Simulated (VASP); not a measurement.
# Zn (Fm-3m) in VASP: notebook

Zn is run at these levels: PBE; tasks: single point, relaxation of cell and atoms.

Everything below comes from runs of VASP 6.6.1. Logs are shortened: lines on timing, memory, paths and dates and some standing lists are left out, and cuts for length are marked.

### Step 1. The cell of the first run

It takes space group Fm-3m (No. 225, cubic). The conventional cell has a = 5.929 Å, b = 5.929 Å, c = 5.929 Å, α = 90.00°, β = 90.00°, γ = 90.00°. Within 3.4 Å of Zn (site symmetry -43m) lie 10 Zn at 2.57 to 2.96 Å. Zn (site symmetry m-3m) has 8 Zn at 2.57 Å within 3.4 Å.

### Step 2. Single point, PBE

INCAR reads:

```
PREC     = Accurate       # precision mode
ENCUT    = 520            # plane-wave cutoff, eV
EDIFF    = 1E-7           # SCF threshold, eV
ISMEAR   = 0              # smearing method
SIGMA    = 0.1            # smearing width, eV
LREAL    = F              # projectors in reciprocal space
LASPH    = T              # aspherical terms in the spheres
NELM     = 80             # most SCF steps
ALGO     = Normal         # electronic algorithm
ISIF     = 2              # what is computed and relaxed
LWAVE    = F              # write WAVECAR
LCHARG   = F              # write CHGCAR
GGA      = PE             # functional
NBANDS   = 25             # bands
```

KPOINTS reads:

```
Automatic mesh
0
Gamma
  6 6 6
```

POSCAR reads:

```
Zn
1.0
    0.0000000000      2.9647332092      2.9647332092
    2.9647332092      0.0000000000      2.9647332092
    2.9647332092      2.9647332092      0.0000000000
Zn
3
Direct
    0.2500000000      0.2500000000      0.2500000000
    0.7500000000      0.7500000000      0.7500000000
    0.5000000000      0.5000000000      0.5000000000
```

Potentials or basis: VASP PAW PBE potentials, release 64 (Zn).

Run with:

```sh
cat potpaw_PBE.64/Zn/POTCAR > POTCAR
mpirun -np 1 vasp_std > vasp.out
```

OUTCAR:

```text
PREC = Accurate
   ENCUT = 520
   EDIFF = 1E-7
   ISMEAR = 0
   LREAL = F
   LASPH = T
   NELM = 80
   ISIF = 2
   GGA = PE

 ion  position               nearest neighbor table
   1  0.250  0.250  0.250-   3 2.57   3 2.57   3 2.57   3 2.57   2 2.96   2 2.96   2 2.96   2 2.96
                             2 2.96   2 2.96
   2  0.750  0.750  0.750-   3 2.57   3 2.57   3 2.57   3 2.57   1 2.96   1 2.96   1 2.96   1 2.96
                             1 2.96   1 2.96
   3  0.500  0.500  0.500-   1 2.57   1 2.57   1 2.57   1 2.57   2 2.57   2 2.57   2 2.57   2 2.57

  LATTYP: Found a face centered cubic cell.
 ALAT       =     5.9294664184

  Lattice vectors:

 A1 = (   0.0000000000,   2.9647332092,   2.9647332092)
 A2 = (   2.9647332092,   0.0000000000,   2.9647332092)
 A3 = (   2.9647332092,   2.9647332092,   0.0000000000)

Analysis of symmetry for initial positions (statically):
=====================================================================
 Subroutine PRICEL returns:
 Original cell was already a primitive cell.

 Routine SETGRP: Setting up the symmetry group for a
 face centered cubic supercell.

 Subroutine GETGRP returns: Found 48 space group operations
 (whereof 48 operations were pure point group operations)
 out of a pool of 48 trial point group operations.

The static configuration has the point symmetry O_h .

Analysis of symmetry for dynamics (positions and initial velocities):
=====================================================================
 Subroutine PRICEL returns:
 Original cell was already a primitive cell.

 Routine SETGRP: Setting up the symmetry group for a
 face centered cubic supercell.

 Subroutine GETGRP returns: Found 48 space group operations
 (whereof 48 operations were pure point group operations)
 out of a pool of 48 trial point group operations.

The dynamic configuration has the point symmetry O_h .

 Subroutine INISYM returns: Found 48 space group operations
 (whereof 48 operations are pure point group operations),
 and found     1 'primitive' translations

----------------------------------------------------------------------------------------

                                     Primitive cell

  volume of cell :      52.1179

  direct lattice vectors                    reciprocal lattice vectors
     0.000000000  2.964733209  2.964733209    -0.168649239  0.168649239  0.168649239
     2.964733209  0.000000000  2.964733209     0.168649239 -0.168649239  0.168649239
     2.964733209  2.964733209  0.000000000     0.168649239  0.168649239 -0.168649239

  length of vectors
     4.192765913  4.192765913  4.192765913     0.292109051  0.292109051  0.292109051

  position of ions in fractional coordinates (direct lattice)
     0.250000000  0.250000000  0.250000000
     0.750000000  0.750000000  0.750000000
     0.500000000  0.500000000  0.500000000

  ion indices of the primitive-cell ions
   primitive index   ion index
                 1           1
                 2           2
                 3           3

----------------------------------------------------------------------------------------

 KPOINTS: Automatic mesh

Automatic generation of k-mesh.
 Grid dimensions read from file:
 generate k-points for:    6    6    6

 Generating k-lattice:

  Cartesian coordinates                     Fractional coordinates (reciprocal lattice)
    -0.028108207  0.028108207  0.028108207     0.166666667  0.000000000  0.000000000
     0.028108207 -0.028108207  0.028108207     0.000000000  0.166666667  0.000000000
     0.028108207  0.028108207 -0.028108207     0.000000000  0.000000000  0.166666667

  Length of vectors
     0.048684842  0.048684842  0.048684842

  Shift w.r.t. Gamma in fractional coordinates (k-lattice)
     0.000000000  0.000000000  0.000000000

 Subroutine IBZKPT returns following result:
 ===========================================

 Found     16 irreducible k-points:

 Following reciprocal coordinates:
            Coordinates               Weight
  0.000000  0.000000  0.000000      1.000000
  0.166667  0.000000  0.000000      8.000000
  0.333333  0.000000  0.000000      8.000000
  0.500000  0.000000  0.000000      4.000000
  0.166667  0.166667  0.000000      6.000000
  0.333333  0.166667  0.000000     24.000000
[... 8 lines left out ...]
 -0.333333  0.333333  0.166667     24.000000
 -0.333333  0.500000  0.166667     12.000000
   k-points           NKPTS =     16   k-points in BZ     NKDIM =     16   number of bands    NBANDS=     25
   number of dos      NEDOS =    301   number of ions     NIONS =      3
   total plane-waves  NPLWV =  32768
   dimension x,y,z NGX =    32 NGY =   32 NGZ =   32
   dimension x,y,z NGXF=    64 NGYF=   64 NGZF=   64
   ions per type =               3
   NGX,Y,Z   is equivalent  to a cutoff of  12.69, 12.69, 12.69 a.u.
   NGXF,Y,Z  is equivalent  to a cutoff of  25.38, 25.38, 25.38 a.u.
 SYSTEM =  unknown system
   PREC   = accura    normal or accurate (medium, high low for compatibility)
   ISTART =      0    job   : 0-new  1-cont  2-samecut
   ICHARG =      2    charge: 1-file 2-atom 10-const
   ISPIN  =      1    spin polarized calculation?
   LNONCOLLINEAR =      F non collinear calculations
   LSORBIT =      F    spin-orbit coupling
   LASPH  =      T    aspherical Exc in radial PAW
   ENCUT  =  520.0 eV  38.22 Ry    6.18 a.u.   7.80  7.80  7.80*2*pi/ulx,y,z
   NELM   =     80;   NELMIN=  2; NELMDL= -5     # of ELM steps
   EDIFF  = 0.1E-06   stopping-criterion for ELM
   LREAL  =      F    real-space projection
   EDIFFG = 0.1E-05   stopping-criterion for IOM
   NSW    =      0    number of steps for IOM
   IBRION =     -1    ionic relax: 0-MD 1-quasi-New 2-CG
   NFREE  =      0    steps in history (QN), initial steepest desc. (CG)
   ISIF   =      2    stress and relaxation
   ISYM   =      2    0-nonsym 1-usesym 2-fastsym
   POTIM  = 0.5000    time-step for ionic-motion
   TEBEG  =    0.0;   TEEND  =   0.0 temperature during run
   PSTRESS=    0.0 pullay stress
   NELECT =      36.0000    total number of electrons
   NUPDOWN=      -1.0000    fix difference up-down
   EMIN   =  10.00;   EMAX   =-10.00  energy-range for DOS
   EFERMI =   0.00;   METHOD = LEGACY
   ISMEAR =     0;   SIGMA  =   0.10  broadening in eV -4-tet -1-fermi 0-gaus
   EFERMI_NEDOS =   21; number of points for ismear=-14 and -15
   IALGO  =     38    algorithm
   IMIX   =      4    mixing-type and parameters
     AMIX     =   0.40;   BMIX     =  1.00
     AMIX_MAG =   1.60;   BMIX_MAG =  1.00
  volume/ion in A,a.u.               =      17.37       117.24
  Fermi-wavevector in a.u.,A,eV,Ry     =   1.447149  2.734716 28.493886  2.094242
  Thomas-Fermi vector in A             =   2.565137
   LORBIT       =      0    0 simple, 1 ext, 2 COOP (PROOUT), +10 PAW based schemes
   GGA     = PE    functional components
   LHFCALC =     F    Hartree Fock is set to
   AEXX    =    0.0000 exact exchange contribution
   IVDW    =     0    specifies the selected vdW correction
   LEPSILON=     F    determine dielectric tensor
   LRPA    =     F    only Hartree local field effects (RPA)
 non-spin polarized calculation
 Gauss-broadening in eV      SIGMA  =   0.10
  energy-cutoff  :      520.00
  volume of cell :       52.12
 maximum number of plane-waves:      1420
   NGX = 15   NGY = 15   NGZ = 15

 number of electron      35.9999959 magnetization

 Free energy of the ion-electron system (eV)
  ---------------------------------------------------
  ext. energy  EPLUGINS =         0.00000000
  ---------------------------------------------------
  free energy    TOTEN  =        -3.00513064 eV

  energy without entropy =       -2.98994931  energy(sigma->0) =       -2.99753997

 E-fermi :   1.7215     XC(G=0): -10.7224

 val. band max:        1.6849804014   @ k =   0.5000   0.1667   0.0000
 cond. band min:       1.7486572883   @ k =   0.5000   0.3333   0.1667
 fundamental gap:      0.0636768869
 Fermi energy:         1.7214698962

 k-point     1 :       0.0000    0.0000    0.0000
  band No.  band energies     occupation
      1      -7.4165      2.00000
      2      -6.0339      2.00000
      3      -6.0339      2.00000
      4      -5.8235      2.00000
      5      -5.8235      2.00000
      6      -5.8235      2.00000
[... 17 lines left out ...]
     24       8.2367      0.00000
     25      10.4540      0.00000

 k-point     2 :       0.1667    0.0000    0.0000
  band No.  band energies     occupation
      1      -7.0775      2.00000
      2      -5.9816      2.00000
      3      -5.9816      2.00000
      4      -5.8812      2.00000
      5      -5.8584      2.00000
      6      -5.8584      2.00000
[... 17 lines left out ...]
     24       9.4180      0.00000
     25       9.8547      0.00000

 k-point     3 :       0.3333    0.0000    0.0000
  band No.  band energies     occupation
      1      -6.2638      2.00000
      2      -5.9139      2.00000
      3      -5.9139      2.00000
      4      -5.9041      2.00000
      5      -5.8450      2.00000
      6      -5.8450      2.00000
[... 17 lines left out ...]
     24      11.2149      0.00000
     25      11.3454      0.00000

 k-point     4 :       0.5000    0.0000    0.0000
  band No.  band energies     occupation
      1      -5.9373      2.00000
      2      -5.9338      2.00000
      3      -5.9338      2.00000
      4      -5.8348      2.00000
      5      -5.7531      2.00000
      6      -5.7531      2.00000
[... 17 lines left out ...]
     24      13.6557      0.00000
     25      13.6557      0.00000
[... 253 lines left out ...]
 k-point    14 :       0.5000    0.3333    0.1667
  band No.  band energies     occupation
      1      -6.0436      2.00000
      2      -5.9992      2.00000
      3      -5.9370      2.00000
      4      -5.8992      2.00000
      5      -5.7525      2.00000
      6      -5.6836      2.00000
[... 17 lines left out ...]
     24      12.4400      0.00000
     25      12.6179      0.00000

 k-point    15 :      -0.3333    0.3333    0.1667
  band No.  band energies     occupation
      1      -6.0363      2.00000
      2      -6.0312      2.00000
      3      -5.9008      2.00000
      4      -5.8103      2.00000
      5      -5.8092      2.00000
      6      -5.5796      2.00000
[... 17 lines left out ...]
     24      11.5161      0.00000
     25      12.6994      0.00000

 k-point    16 :      -0.3333    0.5000    0.1667
  band No.  band energies     occupation
      1      -6.0960      2.00000
      2      -6.0035      2.00000
      3      -5.9343      2.00000
      4      -5.8979      2.00000
      5      -5.6738      2.00000
      6      -5.4740      2.00000
[... 17 lines left out ...]
     24      13.8464      0.00000
     25      15.2010      0.00000

------------------------ aborting loop because EDIFF is reached ----------------------------------------

  FORCE on cell =-STRESS in cart. coord.  units (eV):
  Direction    XX          YY          ZZ          XY          YZ          ZX
  --------------------------------------------------------------------------------------
  -------------------------------------------------------------------------------------
  Total        0.0751423      0.0751423      0.0751423      0.0000000      0.0000000     -0.0000000
  in kB        2.3099814      2.3099814      2.3099814      0.0000000      0.0000000     -0.0000000
  external PRESSURE =       2.3099814 kB  Pullay stress =       0.0000000 kB

 VOLUME and BASIS-vectors are now :
 -----------------------------------------------------------------------------
  energy-cutoff  :      520.00
  volume of cell :       52.12
      direct lattice vectors                 reciprocal lattice vectors
     0.000000000  2.964733209  2.964733209    -0.168649239  0.168649239  0.168649239
     2.964733209  0.000000000  2.964733209     0.168649239 -0.168649239  0.168649239
     2.964733209  2.964733209  0.000000000     0.168649239  0.168649239 -0.168649239

 POSITION                                       TOTAL-FORCE (eV/Angst)
 -----------------------------------------------------------------------------------
      1.48237      1.48237      1.48237        -0.000000     -0.000000      0.000000
      4.44710      4.44710      4.44710         0.000000     -0.000000     -0.000000
      2.96473      2.96473      2.96473         0.000000      0.000000      0.000000
 -----------------------------------------------------------------------------------
    total drift:                               -0.000000      0.000000      0.000000

  FREE ENERGIE OF THE ION-ELECTRON SYSTEM (eV)
  ---------------------------------------------------
  free  energy   TOTEN  =        -3.0051306359 eV

  energy  without entropy=       -2.9899493117  energy(sigma->0) =       -2.99753997
```

It took 15 s on 1 thread of AMD EPYC 9R45 (Zen 5), shared host; peak memory 0.14 GiB.

What came out:

```
Free energy            : -3.0051 eV
Pressure               : 0.2 GPa
Band gap on the k mesh : zero (band 18 reaches 5.51 eV, above the bottom of band 19 at 0.17 eV)
```

### Step 3. Relaxation of cell and atoms, PBE

This run uses another cell than the first one, of 19.13 Å³/atom, 1.101 times its volume.

INCAR reads:

```
SYSTEM = Zn
PREC = Accurate
ENCUT = 600
EDIFF = 1E-6
ISMEAR = 0
SIGMA = 0.1
LREAL = .FALSE.
LASPH = .TRUE.
NELM = 100
ALGO = Normal
ISIF = 3
LWAVE = .FALSE.
LCHARG = .FALSE.
GGA = PE
IBRION = 2
NSW = 90
EDIFFG = -0.0325
```

KPOINTS reads:

```
regular mesh
0
G
  6 6 6
  0 0 0
```

POSCAR reads:

```
Zn
1.0
    0.0000000000      3.0614859985      3.0614859985
    3.0614859985      0.0000000000      3.0614859985
    3.0614859985      3.0614859985      0.0000000000
Zn
3
Direct
    0.2500000000      0.2500000000      0.2500000000
    0.7500000000      0.7500000000      0.7500000000
    0.5000000000      0.5000000000      0.5000000000
```

Potentials or basis: VASP PAW PBE potentials, release 64 (Zn).

Run with:

```sh
cat potpaw_PBE.64/Zn/POTCAR > POTCAR
mpirun -np 1 vasp_std > vasp.out
```

OUTCAR:

```text
SYSTEM = Zn
   PREC = Accurate
   ENCUT = 600
   EDIFF = 1E-6
   ISMEAR = 0
   LREAL = .FALSE.
   LASPH = .TRUE.
   NELM = 100
   ISIF = 3
   GGA = PE
   IBRION = 2
   NSW = 90
   EDIFFG = -0.0325

 ion  position               nearest neighbor table
   1  0.250  0.250  0.250-   3 2.65   3 2.65   3 2.65   3 2.65
   2  0.750  0.750  0.750-   3 2.65   3 2.65   3 2.65   3 2.65
   3  0.500  0.500  0.500-   1 2.65   1 2.65   1 2.65   1 2.65   2 2.65   2 2.65   2 2.65   2 2.65

  LATTYP: Found a face centered cubic cell.
 ALAT       =     6.1229719970

  Lattice vectors:

 A1 = (   0.0000000000,   3.0614859985,   3.0614859985)
 A2 = (   3.0614859985,   0.0000000000,   3.0614859985)
 A3 = (   3.0614859985,   3.0614859985,   0.0000000000)

[... 175 lines left out ...]
  --------------------------------------------------------------------------------------
  -------------------------------------------------------------------------------------
  Total       -1.6076667     -1.6076667     -1.6076667     -0.0000000      0.0000000     -0.0000000
  in kB      -44.8827834    -44.8827834    -44.8827834     -0.0000000      0.0000000     -0.0000000
  external PRESSURE =     -44.8827834 kB  Pullay stress =       0.0000000 kB
[... 61 lines left out ...]
--------------------------------------- Ionic step        3  -------------------------------------------

 number of electron      36.0000012 magnetization

 Free energy of the ion-electron system (eV)
  ---------------------------------------------------
  ext. energy  EPLUGINS =         0.00000000
  ---------------------------------------------------
  free energy    TOTEN  =        -3.00624922 eV

  energy without entropy =       -2.99103690  energy(sigma->0) =       -2.99864306

 E-fermi :   1.7296     XC(G=0): -10.7296

 val. band max:        1.6944070107   @ k =   0.5000   0.1667   0.0000
 cond. band min:       1.7562401477   @ k =   0.5000   0.3333   0.1667
 fundamental gap:      0.0618331369
 Fermi energy:         1.7296274422

 k-point     1 :       0.0000    0.0000    0.0000
  band No.  band energies     occupation
      1      -7.4177      2.00000
      2      -6.0309      2.00000
      3      -6.0309      2.00000
      4      -5.8199      2.00000
      5      -5.8199      2.00000
      6      -5.8199      2.00000
[... 419 lines left out ...]
  FREE ENERGIE OF THE ION-ELECTRON SYSTEM (eV)
  ---------------------------------------------------
  free  energy   TOTEN  =        -3.0062492155 eV

  energy  without entropy=       -2.9910368986  energy(sigma->0) =       -2.99864306

 reached required accuracy - stopping structural energy minimisation
```

It took 48 s on 1 thread of AMD EPYC 9R45 (Zen 5), shared host; peak memory 0.18 GiB.

Results:

```yaml
Free_energy: -3.0062 eV
Relaxed_volume: 17.35 Å³/atom
Relaxed_cell: a = 4.191 Å, b = 4.191 Å, c = 4.191 Å, α = 60.00°, β = 60.00°, γ = 60.00°
Space_group_after_relaxing_to_0.05_Å: Fm-3m (No. 225)
Energy_gained_by_relaxing: 23.9 meV/atom
Ionic_steps: 3
Pressure_after_relaxing: 0.1 GPa
Band_gap_on_the_k_mesh: zero (band 18 reaches 5.52 eV, above the bottom of band 19 at 0.17 eV)
```

The path:
| step | energy change (eV) | largest force (eV/Å) | pressure (GPa) | volume (Å³) |
| --- | --- | --- | --- | --- |
| 1 | 0.0000 | 0.0000 | -4.49 | 57.39 |
| 2 | -0.0700 | 0.0000 | -0.80 | 53.05 |
| 3 | -0.0716 | 0.0000 | 0.12 | 52.04 |

Final structure:
```xyz
3
Lattice="0.0000 2.9633 2.9633 2.9633 0.0000 2.9633 2.9633 2.9633 0.0000" Properties=species:S:1:pos:R:3 pbc="T T T"
Zn    1.4816    1.4816    1.4816
Zn    4.4449    4.4449    4.4449
Zn    2.9633    2.9633    2.9633
```

Levels at points of the mesh, in eV from the Fermi level:
```
           k point  band 16  band 17  band 18  band 19  band 20  band 21
(0.00, 0.00, 0.00)    -6.58     3.79     3.79     3.79     4.36     4.70
(0.50, 0.00, 0.00)    -5.37    -5.19     2.26     2.26     3.50     4.53
(0.50, 0.50, 0.00)    -4.36    -4.27    -0.70    -0.70     0.46     3.34
```
